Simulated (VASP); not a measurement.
# As in VASP: single point with revPBE+D3(BJ)

Aim: the single point of As with revPBE+D3(BJ).

All numbers are computed with VASP 6.6.1; they aren't measurements. Logs are shortened: lines on timing, memory, paths and dates and some standing lists are left out, and cuts for length are marked.

### 1 The cell of the first run

The cell holds a slab with vacuum, 2 atoms: a = 3.565 Å, b = 3.565 Å, c = 24.000 Å, α = 90.00°, β = 90.00°, γ = 120.00°.

### 2 Single point, revPBE+D3(BJ)

File INCAR:

```
  PREC = Accurate
  ENCUT = 400
  EDIFF = 1E-6
  ISMEAR = 0
  SIGMA = 0.04
  LREAL = False
  LASPH = True
  NELM = 120
  ALGO = Normal
  ISIF = 2
  LWAVE = False
  LCHARG = False
  LDIPOL = True
  IDIPOL = 3
  DIPOL = 0.5 0.5 0.679
  GGA = RE
  IVDW = 12
  NBANDS = 12
  GGA_COMPAT = False
  NELMDL = -8
```

File KPOINTS:

```
Automatic mesh
0
Gamma
  12 12 1
```

File POSCAR:

```
As
1.0
    3.5650564783      0.0000000000      0.0000000000
   -1.7825282392      3.0874294761      0.0000000000
    0.0000000000      0.0000000000     23.9995303165
As
2
Direct
    0.3333333333      0.6666666667      0.6495421434
    1.0000000000      0.0000000000      0.7077820823
```

Potentials or basis: VASP PAW PBE potentials, release 64 (As).

Run with:

```console
$ cat potpaw_PBE.64/As/POTCAR > POTCAR
$ mpirun -np 1 vasp_std > vasp.out
```

OUTCAR:

```text
PREC = Accurate
   ENCUT = 400
   EDIFF = 1E-6
   ISMEAR = 0
   LREAL = False
   LASPH = True
   NELM = 120
   ISIF = 2
   GGA = RE
   IVDW = 12
   NELMDL = -8
 IVDW          = 12

 ion  position               nearest neighbor table
   1  0.333  0.667  0.650-   2 2.49   2 2.49   2 2.49
   2  0.000  0.000  0.708-   1 2.49   1 2.49   1 2.49

  LATTYP: Found a hexagonal cell.
 ALAT       =     3.5650564783
 C/A-ratio  =     6.7318794141

  Lattice vectors:

 A1 = (   3.5650564783,   0.0000000000,   0.0000000000)
 A2 = (  -1.7825282392,   3.0874294761,   0.0000000000)
 A3 = (   0.0000000000,   0.0000000000,  23.9995303165)

Analysis of symmetry for initial positions (statically):
=====================================================================
 Subroutine PRICEL returns:
 Original cell was already a primitive cell.

 Routine SETGRP: Setting up the symmetry group for a
 hexagonal supercell.

 Subroutine GETGRP returns: Found 12 space group operations
 (whereof  6 operations were pure point group operations)
 out of a pool of 24 trial point group operations.

The static configuration has the point symmetry C_3v.
 The point group associated with its full space group is D_3d.

Analysis of symmetry for dynamics (positions and initial velocities):
=====================================================================
 Subroutine PRICEL returns:
 Original cell was already a primitive cell.

 Routine SETGRP: Setting up the symmetry group for a
 hexagonal supercell.

 Subroutine GETGRP returns: Found 12 space group operations
 (whereof  6 operations were pure point group operations)
 out of a pool of 24 trial point group operations.

The dynamic configuration has the point symmetry C_3v.
 The point group associated with its full space group is D_3d.

 Subroutine INISYM returns: Found 12 space group operations
 (whereof  6 operations are pure point group operations),
 and found     1 'primitive' translations

----------------------------------------------------------------------------------------

                                     Primitive cell

  volume of cell :     264.1595

  direct lattice vectors                    reciprocal lattice vectors
     3.565056478  0.000000000  0.000000000     0.280500465  0.161947019  0.000000000
    -1.782528239  3.087429476  0.000000000     0.000000000  0.323894038  0.000000000
     0.000000000  0.000000000 23.999530316     0.000000000  0.000000000  0.041667482

  length of vectors
     3.565056478  3.565056478 23.999530316     0.323894038  0.323894038  0.041667482

  position of ions in fractional coordinates (direct lattice)
     0.333333333  0.666666667  0.649542143
     0.000000000  0.000000000  0.707782082

  ion indices of the primitive-cell ions
   primitive index   ion index
                 1           1
                 2           2

----------------------------------------------------------------------------------------

 KPOINTS: Automatic mesh

Automatic generation of k-mesh.
 Grid dimensions read from file:
 generate k-points for:   12   12    1

 Generating k-lattice:

  Cartesian coordinates                     Fractional coordinates (reciprocal lattice)
     0.023375039  0.013495585  0.000000000     0.083333333  0.000000000  0.000000000
     0.000000000  0.026991170  0.000000000     0.000000000  0.083333333  0.000000000
     0.000000000  0.000000000  0.041667482     0.000000000  0.000000000  1.000000000

  Length of vectors
     0.026991170  0.026991170  0.041667482

  Shift w.r.t. Gamma in fractional coordinates (k-lattice)
     0.000000000  0.000000000  0.000000000

 Subroutine IBZKPT returns following result:
 ===========================================

 Found     19 irreducible k-points:

 Following reciprocal coordinates:
            Coordinates               Weight
  0.000000  0.000000  0.000000      1.000000
  0.083333  0.000000  0.000000      6.000000
  0.166667  0.000000  0.000000      6.000000
  0.250000  0.000000  0.000000      6.000000
  0.333333  0.000000  0.000000      6.000000
  0.416667  0.000000  0.000000      6.000000
[... 11 lines left out ...]
  0.333333  0.250000  0.000000     12.000000
  0.333333  0.333333  0.000000      2.000000
   k-points           NKPTS =     19   k-points in BZ     NKDIM =     19   number of bands    NBANDS=     12
   number of dos      NEDOS =    301   number of ions     NIONS =      2
   total plane-waves  NPLWV =  92160
   dimension x,y,z NGX =    24 NGY =   24 NGZ =  160
   dimension x,y,z NGXF=    48 NGYF=   48 NGZF=  320
   ions per type =               2
   NGX,Y,Z   is equivalent  to a cutoff of  11.19, 11.19, 11.08 a.u.
   NGXF,Y,Z  is equivalent  to a cutoff of  22.38, 22.38, 22.17 a.u.
 SYSTEM =  unknown system
   PREC   = accura    normal or accurate (medium, high low for compatibility)
   ISTART =      0    job   : 0-new  1-cont  2-samecut
   ICHARG =      2    charge: 1-file 2-atom 10-const
   ISPIN  =      1    spin polarized calculation?
   LNONCOLLINEAR =      F non collinear calculations
   LSORBIT =      F    spin-orbit coupling
   LASPH  =      T    aspherical Exc in radial PAW
   ENCUT  =  400.0 eV  29.40 Ry    5.42 a.u.   5.81  5.81 39.14*2*pi/ulx,y,z
   NELM   =    120;   NELMIN=  2; NELMDL= -8     # of ELM steps
   EDIFF  = 0.1E-05   stopping-criterion for ELM
   LREAL  =      F    real-space projection
   EDIFFG = 0.1E-04   stopping-criterion for IOM
   NSW    =      0    number of steps for IOM
   IBRION =     -1    ionic relax: 0-MD 1-quasi-New 2-CG
   NFREE  =      0    steps in history (QN), initial steepest desc. (CG)
   ISIF   =      2    stress and relaxation
   ISYM   =      2    0-nonsym 1-usesym 2-fastsym
   POTIM  = 0.5000    time-step for ionic-motion
   TEBEG  =    0.0;   TEEND  =   0.0 temperature during run
   PSTRESS=    0.0 pullay stress
   NELECT =      10.0000    total number of electrons
   NUPDOWN=      -1.0000    fix difference up-down
   EMIN   =  10.00;   EMAX   =-10.00  energy-range for DOS
   EFERMI =   0.00;   METHOD = LEGACY
   ISMEAR =     0;   SIGMA  =   0.04  broadening in eV -4-tet -1-fermi 0-gaus
   EFERMI_NEDOS =   21; number of points for ismear=-14 and -15
   IALGO  =     38    algorithm
   IMIX   =      4    mixing-type and parameters
     AMIX     =   0.40;   BMIX     =  1.00
     AMIX_MAG =   1.60;   BMIX_MAG =  1.00
  volume/ion in A,a.u.               =     132.08       891.32
  Fermi-wavevector in a.u.,A,eV,Ry     =   0.549692  1.038767  4.111154  0.302161
  Thomas-Fermi vector in A             =   1.580934
   LORBIT       =      0    0 simple, 1 ext, 2 COOP (PROOUT), +10 PAW based schemes
   GGA     = RE    functional components
   LHFCALC =     F    Hartree Fock is set to
   AEXX    =    0.0000 exact exchange contribution
   IVDW    =    12    specifies the selected vdW correction
   LEPSILON=     F    determine dielectric tensor
   LRPA    =     F    only Hartree local field effects (RPA)
 non-spin polarized calculation
 Gauss-broadening in eV      SIGMA  =   0.04
  energy-cutoff  :      400.00
  volume of cell :      264.16
 maximum number of plane-waves:      4836
 NGX is ok and might be reduce to    24

 dipolmoment           0.000000      0.000000     -0.000000 electrons x Angstroem

 number of electron      10.0000000 magnetization

 dipolmoment           0.000000      0.000000      0.000047 electrons x Angstroem

 Free energy of the ion-electron system (eV)
  ---------------------------------------------------
  ext. energy  EPLUGINS =         0.00000000
  ---------------------------------------------------
  free energy    TOTEN  =        -8.82414365 eV

  energy without entropy =       -8.82414365  energy(sigma->0) =       -8.82414365

 E-fermi :  -3.4399     XC(G=0):  -2.3010

 val. band max:       -3.6275850847   @ k =   0.0000   0.0000   0.0000
 cond. band min:      -2.0364253032   @ k =   0.3333   0.0000   0.0000
 fundamental gap:      1.5911597814
 Fermi energy:        -3.4399226764

 k-point     1 :       0.0000    0.0000    0.0000
  band No.  band energies     occupation
      1     -17.3294      2.00000
      2     -10.8984      2.00000
      3      -4.3194      2.00000
      4      -3.6276      2.00000
      5      -3.6276      2.00000
      6      -1.5099      0.00000
      7      -0.0991      0.00000
      8      -0.0991      0.00000
      9       0.9525      0.00000
     10       1.1257      0.00000
     11       1.8313      0.00000
     12       2.0622      0.00000

 k-point     2 :       0.0833    0.0000    0.0000
  band No.  band energies     occupation
      1     -17.2342      2.00000
      2     -10.8782      2.00000
      3      -4.5385      2.00000
      4      -4.2720      2.00000
      5      -3.8440      2.00000
      6      -0.9287      0.00000
      7      -0.1807      0.00000
      8       0.1199      0.00000
      9       1.0928      0.00000
     10       1.2396      0.00000
     11       1.9405      0.00000
     12       2.1790      0.00000

 k-point     3 :       0.1667    0.0000    0.0000
  band No.  band energies     occupation
      1     -16.9514      2.00000
      2     -10.8655      2.00000
      3      -5.9154      2.00000
      4      -4.3213      2.00000
      5      -4.1673      2.00000
      6      -1.3365      0.00000
      7       0.5395      0.00000
      8       0.5442      0.00000
      9       1.4463      0.00000
     10       1.6090      0.00000
     11       2.2614      0.00000
     12       2.5092      0.00000
[... 211 lines left out ...]
 k-point    18 :       0.3333    0.2500    0.0000
  band No.  band energies     occupation
      1     -14.3069      2.00000
      2     -13.0468      2.00000
      3      -7.9233      2.00000
      4      -6.2167      2.00000
      5      -5.2864      2.00000
      6      -1.4610      0.00000
      7       0.4555      0.00000
      8       1.0805      0.00000
      9       4.1545      0.00000
     10       4.7423      0.00000
     11       4.8149      0.00000
     12       5.3159      0.00000

 k-point    19 :       0.3333    0.3333    0.0000
  band No.  band energies     occupation
      1     -13.6589      2.00000
      2     -13.6589      2.00000
      3      -8.1649      2.00000
      4      -5.7307      2.00000
      5      -5.7306      2.00000
      6      -1.7145      0.00000
      7       0.9480      0.00000
      8       0.9480      0.00000
      9       4.5043      0.00000
     10       5.4050      0.00000
     11       5.4051      0.00000
     12       6.1276      0.00000

------------------------ aborting loop because EDIFF is reached ----------------------------------------

 vacuum level on the upper side and lower side of the slab       (xc-potential included)         0.007         0.005

 Edisp (eV)   -0.86700

 E8    (eV) :    -0.6229

  FORCE on cell =-STRESS in cart. coord.  units (eV):
  Direction    XX          YY          ZZ          XY          YZ          ZX
  --------------------------------------------------------------------------------------
  -------------------------------------------------------------------------------------
  Total       0.10670     0.10670     0.26881    -0.00000     0.00000     0.00000
  in kB       0.64719     0.64719     1.63036    -0.00000     0.00000     0.00000
  external pressure =        0.97 kB  Pullay stress =        0.00 kB

 VOLUME and BASIS-vectors are now :
 -----------------------------------------------------------------------------
  energy-cutoff  :      400.00
  volume of cell :      264.16
      direct lattice vectors                 reciprocal lattice vectors
     3.565056478  0.000000000  0.000000000     0.280500465  0.161947019  0.000000000
    -1.782528239  3.087429476  0.000000000     0.000000000  0.323894038  0.000000000
     0.000000000  0.000000000 23.999530316     0.000000000  0.000000000  0.041667482

 POSITION                                       TOTAL-FORCE (eV/Angst)
 -----------------------------------------------------------------------------------
     -0.00000      2.05829     15.58871         0.000000     -0.000000     -0.174873
      0.00000      0.00000     16.98644        -0.000000      0.000000      0.174873
 -----------------------------------------------------------------------------------
    total drift:                                0.000000     -0.000000      0.000326

  FREE ENERGIE OF THE ION-ELECTRON SYSTEM (eV)
  ---------------------------------------------------
  free  energy   TOTEN  =        -9.6911444583 eV

  energy  without entropy=       -9.6911444583  energy(sigma->0) =       -9.69114446

 vacuum level on the upper side and lower side of the slab         1.635         1.633
```

Run time: 39 s. Hardware: 1 thread of Intel Xeon 8481C, shared host; peak memory 0.28 GiB.

Results:

```
Free energy                : -9.6911 eV
Largest force              : 0.175 eV/Å
Band gap on the k mesh     : 1.59 eV (least direct gap 2.12 eV)
Dispersion energy per atom : -0.433 eV
```

Forces in eV/Å, atoms in the order of the input:
```
As   0.000  0.000 -0.175
As   0.000  0.000  0.175
```

Levels at points of the mesh, in eV from the valence-band top:
| k point | band 2 | band 3 | band 4 | band 5 | band 6 | band 7 | band 8 | band 9 |
| --- | --- | --- | --- | --- | --- | --- | --- | --- |
| (0.00, 0.00, 0.00) | -7.27 | -0.69 | 0.00 | 0.00 | 2.12 | 3.53 | 3.53 | 4.58 |
| (0.50, 0.00, 0.00) | -9.20 | -3.54 | -1.95 | -1.69 | 1.97 | 3.08 | 4.53 | 6.24 |

Caveat: the PAW data sets were made with another functional, which shifts forces and pressure a little.
